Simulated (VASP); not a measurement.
# Sb in VASP: single point with r2SCAN

Aim: the single point of Sb with r2SCAN.

All numbers are computed with VASP 6.6.1; they aren't measurements. Logs are shortened: lines on timing, memory, paths and dates and some standing lists are left out, and cuts for length are marked.

### 1 The cell of the first run

The cell holds a sheet with vacuum, 2 atoms: a = 4.014 Å, b = 4.014 Å, c = 17.644 Å, α = 90.00°, β = 90.00°, γ = 120.00°.

### 2 Single point, r2SCAN

Contents of POSCAR:

```
Sb
1.0
    4.0136000561      0.0000000000      0.0000000000
   -2.0068000281      3.4758796092      0.0000000000
    0.0000000000      0.0000000000     17.6438844065
Sb
2
Direct
    0.3333333333      0.6666666667      0.4534148953
    0.6666666667      0.3333333333      0.5465851047
```

Contents of INCAR.step1:

```
SYSTEM = Sb
PREC = Accurate
ENCUT = 440
ISMEAR = 0
SIGMA = 0.03
LREAL = .FALSE.
LASPH = .TRUE.
NELM = 120
LDIPOL = .TRUE.
IDIPOL = 3
DIPOL = 0.5 0.5 0.500
NBANDS = 12
GGA = PE
ALGO = Normal
EDIFF = 1E-5
LWAVE = .TRUE.
LCHARG = .FALSE.
GGA_COMPAT = .FALSE.
NELMDL = -8
```

Contents of INCAR.step2:

```
SYSTEM = Sb
PREC = Accurate
ENCUT = 440
EDIFF = 1E-6
ISMEAR = 0
SIGMA = 0.03
LREAL = .FALSE.
LASPH = .TRUE.
NELM = 120
ALGO = Normal
ISIF = 2
LWAVE = .FALSE.
LCHARG = .FALSE.
LDIPOL = .TRUE.
IDIPOL = 3
DIPOL = 0.5 0.5 0.500
METAGGA = R2SCAN
LMIXTAU = .TRUE.
NBANDS = 12
ISTART = 1
GGA_COMPAT = .FALSE.
```

Contents of KPOINTS:

```
regular mesh
0
G
  12 12 1
  0 0 0
```

Potentials or basis: VASP PAW PBE potentials, release 64 (Sb).

Run with:

```bash
cat potpaw_PBE.64/Sb/POTCAR > POTCAR
cp INCAR.step1 INCAR
mpirun -np 1 vasp_std > vasp.out
cp INCAR.step2 INCAR
mpirun -np 1 vasp_std > vasp.out
```

OUTCAR:

```text
SYSTEM = Sb
   PREC = Accurate
   ENCUT = 440
   EDIFF = 1E-6
   ISMEAR = 0
   LREAL = .FALSE.
   LASPH = .TRUE.
   NELM = 120
   ISIF = 2
   METAGGA = R2SCAN
   ISTART = 1

 ion  position               nearest neighbor table
   1  0.333  0.667  0.453-   2 2.84   2 2.84   2 2.84
   2  0.667  0.333  0.547-   1 2.84   1 2.84   1 2.84

  LATTYP: Found a hexagonal cell.
 ALAT       =     4.0136000561
 C/A-ratio  =     4.3960245565

  Lattice vectors:

 A1 = (   4.0136000561,   0.0000000000,   0.0000000000)
 A2 = (  -2.0068000281,   3.4758796092,   0.0000000000)
 A3 = (   0.0000000000,   0.0000000000,  17.6438844065)

Analysis of symmetry for initial positions (statically):
=====================================================================
 Subroutine PRICEL returns:
 Original cell was already a primitive cell.

 Routine SETGRP: Setting up the symmetry group for a
 hexagonal supercell.

 Subroutine GETGRP returns: Found 12 space group operations
 (whereof 12 operations were pure point group operations)
 out of a pool of 24 trial point group operations.

The static configuration has the point symmetry D_3d.

Analysis of symmetry for dynamics (positions and initial velocities):
=====================================================================
 Subroutine PRICEL returns:
 Original cell was already a primitive cell.

 Routine SETGRP: Setting up the symmetry group for a
 hexagonal supercell.

 Subroutine GETGRP returns: Found 12 space group operations
 (whereof 12 operations were pure point group operations)
 out of a pool of 24 trial point group operations.

The dynamic configuration has the point symmetry D_3d.

 Subroutine INISYM returns: Found 12 space group operations
 (whereof 12 operations are pure point group operations),
 and found     1 'primitive' translations

----------------------------------------------------------------------------------------

                                     Primitive cell

  volume of cell :     246.1461

  direct lattice vectors                    reciprocal lattice vectors
     4.013600056  0.000000000  0.000000000     0.249152877  0.143848480  0.000000000
    -2.006800028  3.475879609  0.000000000     0.000000000  0.287696961  0.000000000
     0.000000000  0.000000000 17.643884406     0.000000000  0.000000000  0.056676862

  length of vectors
     4.013600056  4.013600056 17.643884406     0.287696961  0.287696961  0.056676862

  position of ions in fractional coordinates (direct lattice)
     0.333333333  0.666666667  0.453414895
     0.666666667  0.333333333  0.546585105

  ion indices of the primitive-cell ions
   primitive index   ion index
                 1           1
                 2           2

----------------------------------------------------------------------------------------

 KPOINTS: regular mesh

Automatic generation of k-mesh.
 Grid dimensions read from file:
 generate k-points for:   12   12    1

 Generating k-lattice:

  Cartesian coordinates                     Fractional coordinates (reciprocal lattice)
     0.020762740  0.011987373  0.000000000     0.083333333  0.000000000  0.000000000
     0.000000000  0.023974747  0.000000000     0.000000000  0.083333333  0.000000000
     0.000000000  0.000000000  0.056676862     0.000000000  0.000000000  1.000000000

  Length of vectors
     0.023974747  0.023974747  0.056676862

  Shift w.r.t. Gamma in fractional coordinates (k-lattice)
     0.000000000  0.000000000  0.000000000

 Subroutine IBZKPT returns following result:
 ===========================================

 Found     19 irreducible k-points:

 Following reciprocal coordinates:
            Coordinates               Weight
  0.000000  0.000000  0.000000      1.000000
  0.083333  0.000000  0.000000      6.000000
  0.166667  0.000000  0.000000      6.000000
  0.250000  0.000000  0.000000      6.000000
  0.333333  0.000000  0.000000      6.000000
  0.416667  0.000000  0.000000      6.000000
[... 11 lines left out ...]
  0.333333  0.250000  0.000000     12.000000
  0.333333  0.333333  0.000000      2.000000
   k-points           NKPTS =     19   k-points in BZ     NKDIM =     19   number of bands    NBANDS=     12
   number of dos      NEDOS =    301   number of ions     NIONS =      2
   total plane-waves  NPLWV =  98784
   dimension x,y,z NGX =    28 NGY =   28 NGZ =  126
   dimension x,y,z NGXF=    56 NGYF=   56 NGZF=  252
   ions per type =               2
   NGX,Y,Z   is equivalent  to a cutoff of  11.60, 11.60, 11.87 a.u.
   NGXF,Y,Z  is equivalent  to a cutoff of  23.20, 23.20, 23.74 a.u.
 SYSTEM =  Sb
   PREC   = accura    normal or accurate (medium, high low for compatibility)
   ISTART =      1    job   : 0-new  1-cont  2-samecut
   ICHARG =      0    charge: 1-file 2-atom 10-const
   ISPIN  =      1    spin polarized calculation?
   LNONCOLLINEAR =      F non collinear calculations
   LSORBIT =      F    spin-orbit coupling
   LASPH  =      T    aspherical Exc in radial PAW
   ENCUT  =  440.0 eV  32.34 Ry    5.69 a.u.   6.86  6.86 30.18*2*pi/ulx,y,z
   NELM   =    120;   NELMIN=  2; NELMDL=  0     # of ELM steps
   EDIFF  = 0.1E-05   stopping-criterion for ELM
   LREAL  =      F    real-space projection
   EDIFFG = 0.1E-04   stopping-criterion for IOM
   NSW    =      0    number of steps for IOM
   IBRION =     -1    ionic relax: 0-MD 1-quasi-New 2-CG
   NFREE  =      0    steps in history (QN), initial steepest desc. (CG)
   ISIF   =      2    stress and relaxation
   ISYM   =      2    0-nonsym 1-usesym 2-fastsym
   POTIM  = 0.5000    time-step for ionic-motion
   TEBEG  =    0.0;   TEEND  =   0.0 temperature during run
   PSTRESS=    0.0 pullay stress
   NELECT =      10.0000    total number of electrons
   NUPDOWN=      -1.0000    fix difference up-down
   EMIN   =  10.00;   EMAX   =-10.00  energy-range for DOS
   EFERMI =   0.00;   METHOD = LEGACY
   ISMEAR =     0;   SIGMA  =   0.03  broadening in eV -4-tet -1-fermi 0-gaus
   EFERMI_NEDOS =   21; number of points for ismear=-14 and -15
   IALGO  =     38    algorithm
   IMIX   =      4    mixing-type and parameters
     AMIX     =   0.40;   BMIX     =  1.00
     AMIX_MAG =   1.60;   BMIX_MAG =  1.00
  volume/ion in A,a.u.               =     123.07       830.54
  Fermi-wavevector in a.u.,A,eV,Ry     =   0.562787  1.063513  4.309358  0.316729
  Thomas-Fermi vector in A             =   1.599653
   LORBIT       =      0    0 simple, 1 ext, 2 COOP (PROOUT), +10 PAW based schemes
   METAGGA = R2SCAN    functional components
   LHFCALC =     F    Hartree Fock is set to
   AEXX    =    0.0000 exact exchange contribution
   IVDW    =     0    specifies the selected vdW correction
   LEPSILON=     F    determine dielectric tensor
   LRPA    =     F    only Hartree local field effects (RPA)
 non-spin polarized calculation
 Gauss-broadening in eV      SIGMA  =   0.03
  energy-cutoff  :      440.00
  volume of cell :      246.15
 maximum number of plane-waves:      5199
 NGX is ok and might be reduce to    28

 dipolmoment           0.000000      0.000000      0.000000 electrons x Angstroem

 number of electron       9.9999999 magnetization

 dipolmoment           0.000000      0.000000     -0.000000 electrons x Angstroem

 Free energy of the ion-electron system (eV)
  ---------------------------------------------------
  ext. energy  EPLUGINS =         0.00000000
  ---------------------------------------------------
  free energy    TOTEN  =       -51.21078066 eV

  energy without entropy =      -51.21078066  energy(sigma->0) =      -51.21078066

 E-fermi :  -1.9417     XC(G=0):  -3.0345

 val. band max:       -2.0826900374   @ k =   0.0000   0.0000   0.0000
 cond. band min:      -0.7133215708   @ k =   0.3333   0.0000   0.0000
 fundamental gap:      1.3693684666
 Fermi energy:        -1.9416588133

 k-point     1 :       0.0000    0.0000    0.0000
  band No.  band energies     occupation
      1     -14.3261      2.00000
      2      -8.7693      2.00000
      3      -2.9969      2.00000
      4      -2.0827      2.00000
      5      -2.0827      2.00000
      6       0.0886      0.00000
      7       0.9464      0.00000
      8       0.9464      0.00000
      9       2.6866      0.00000
     10       2.7840      0.00000
     11       3.9575      0.00000
     12       4.5001      0.00000

 k-point     2 :       0.0833    0.0000    0.0000
  band No.  band energies     occupation
      1     -14.2419      2.00000
      2      -8.7495      2.00000
      3      -2.9558      2.00000
      4      -2.8641      2.00000
      5      -2.2826      2.00000
      6       0.4466      0.00000
      7       1.0012      0.00000
      8       1.1368      0.00000
      9       2.8013      0.00000
     10       2.8701      0.00000
     11       4.0208      0.00000
     12       4.5909      0.00000

 k-point     3 :       0.1667    0.0000    0.0000
  band No.  band energies     occupation
      1     -13.9915      2.00000
      2      -8.7281      2.00000
      3      -4.1054      2.00000
      4      -2.8643      2.00000
      5      -2.7216      2.00000
      6      -0.0657      0.00000
      7       1.4955      0.00000
      8       1.7589      0.00000
      9       3.0407      0.00000
     10       3.1595      0.00000
     11       4.1481      0.00000
     12       4.8026      0.00000

 k-point     4 :       0.2500    0.0000    0.0000
  band No.  band energies     occupation
      1     -13.5840      2.00000
      2      -8.8404      2.00000
      3      -5.1054      2.00000
      4      -3.1831      2.00000
      5      -2.8519      2.00000
      6      -0.5805      0.00000
      7       1.7294      0.00000
      8       1.7693      0.00000
      9       3.3091      0.00000
     10       3.5628      0.00000
     11       4.3678      0.00000
     12       5.0944      0.00000

 k-point     5 :       0.3333    0.0000    0.0000
  band No.  band energies     occupation
      1     -13.0431      2.00000
      2      -9.2715      2.00000
      3      -5.5672      2.00000
      4      -3.5571      2.00000
      5      -3.1188      2.00000
      6      -0.7133      0.00000
      7       1.2259      0.00000
      8       1.7822      0.00000
      9       3.7473      0.00000
     10       3.9472      0.00000
     11       4.4127      0.00000
     12       5.5582      0.00000
[... 153 lines left out ...]
      1     -11.8391      2.00000
      2     -10.4501      2.00000
      3      -5.6150      2.00000
      4      -4.5270      2.00000
      5      -3.8312      2.00000
      6      -0.0179      0.00000
      7       1.1748      0.00000
      8       1.3941      0.00000
      9       3.7607      0.00000
     10       5.6916      0.00000
     11       5.9349      0.00000
     12       6.0288      0.00000

 k-point    17 :       0.2500    0.2500    0.0000
  band No.  band energies     occupation
      1     -12.2375      2.00000
      2      -9.9586      2.00000
      3      -5.5363      2.00000
      4      -5.0014      2.00000
      5      -3.3702      2.00000
      6      -0.0480      0.00000
      7       0.8335      0.00000
      8       2.2322      0.00000
      9       4.5801      0.00000
     10       4.8959      0.00000
     11       5.1564      0.00000
     12       5.2583      0.00000

 k-point    18 :       0.3333    0.2500    0.0000
  band No.  band energies     occupation
      1     -11.6550      2.00000
      2     -10.5399      2.00000
      3      -5.9071      2.00000
      4      -4.5866      2.00000
      5      -3.8002      2.00000
      6      -0.4050      0.00000
      7       1.3438      0.00000
      8       1.9506      0.00000
      9       4.7030      0.00000
     10       5.2712      0.00000
     11       5.7212      0.00000
     12       6.0448      0.00000

 k-point    19 :       0.3333    0.3333    0.0000
  band No.  band energies     occupation
      1     -11.0819      2.00000
      2     -11.0819      2.00000
      3      -6.1096      2.00000
      4      -4.1796      2.00000
      5      -4.1796      2.00000
      6      -0.6320      0.00000
      7       1.7759      0.00000
      8       1.7759      0.00000
      9       5.0167      0.00000
     10       5.9590      0.00000
     11       5.9590      0.00000
     12       6.3333      0.00000

------------------------ aborting loop because EDIFF is reached ----------------------------------------

 vacuum level on the upper side and lower side of the slab       (xc-potential included)        -0.011        -0.011

  FORCE on cell =-STRESS in cart. coord.  units (eV):
  Direction    XX          YY          ZZ          XY          YZ          ZX
  --------------------------------------------------------------------------------------
  -------------------------------------------------------------------------------------
  Total        0.9222490      0.9222490      0.1755433     -0.0000000     -0.0000000     -0.0000000
  in kB        6.0029639      6.0029639      1.1426202     -0.0000000     -0.0000000     -0.0000000
  external PRESSURE =       4.3828493 kB  Pullay stress =       0.0000000 kB

 VOLUME and BASIS-vectors are now :
 -----------------------------------------------------------------------------
  energy-cutoff  :      440.00
  volume of cell :      246.15
      direct lattice vectors                 reciprocal lattice vectors
     4.013600056  0.000000000  0.000000000     0.249152877  0.143848480  0.000000000
    -2.006800028  3.475879609  0.000000000     0.000000000  0.287696961  0.000000000
     0.000000000  0.000000000 17.643884406     0.000000000  0.000000000  0.056676862

 POSITION                                       TOTAL-FORCE (eV/Angst)
 -----------------------------------------------------------------------------------
     -0.00000      2.31725      8.00000        -0.000000      0.000000     -0.111602
      2.00680      1.15863      9.64388         0.000000     -0.000000      0.111602
 -----------------------------------------------------------------------------------
    total drift:                                0.000000     -0.000000     -0.000000

  FREE ENERGIE OF THE ION-ELECTRON SYSTEM (eV)
  ---------------------------------------------------
  free  energy   TOTEN  =       -51.2107806564 eV

  energy  without entropy=      -51.2107806564  energy(sigma->0) =      -51.21078066

 vacuum level on the upper side and lower side of the slab         2.781         2.781
```

Wall time 4.1 min (1 thread of Intel Xeon 8481C, shared host); peak memory 0.34 GiB.

Results:

* Free energy: -51.2108 eV
* Largest force: 0.112 eV/Å
* Band gap on the k mesh: 1.37 eV (least direct gap 2.17 eV)

Forces on the atoms (eV/Å):
```
Sb   0.000  0.000 -0.112
Sb   0.000  0.000  0.112
```

Levels at points of the mesh, in eV from the valence-band top:
```csv
k point,band 1,band 2,band 3,band 4,band 5,band 6,band 7,band 8,band 9,band 10
"(0.00, 0.00, 0.00)",-12.24,-6.69,-0.91,0.00,0.00,2.17,3.03,3.03,4.77,4.87
"(0.50, 0.00, 0.00)",-10.02,-8.25,-3.34,-1.79,-1.76,1.82,2.50,3.82,5.35,7.55
```

Caveat: the PAW data sets were made with another functional, which shifts forces and pressure a little; spin-orbit coupling is left out, which moves the levels of the heavy elements.
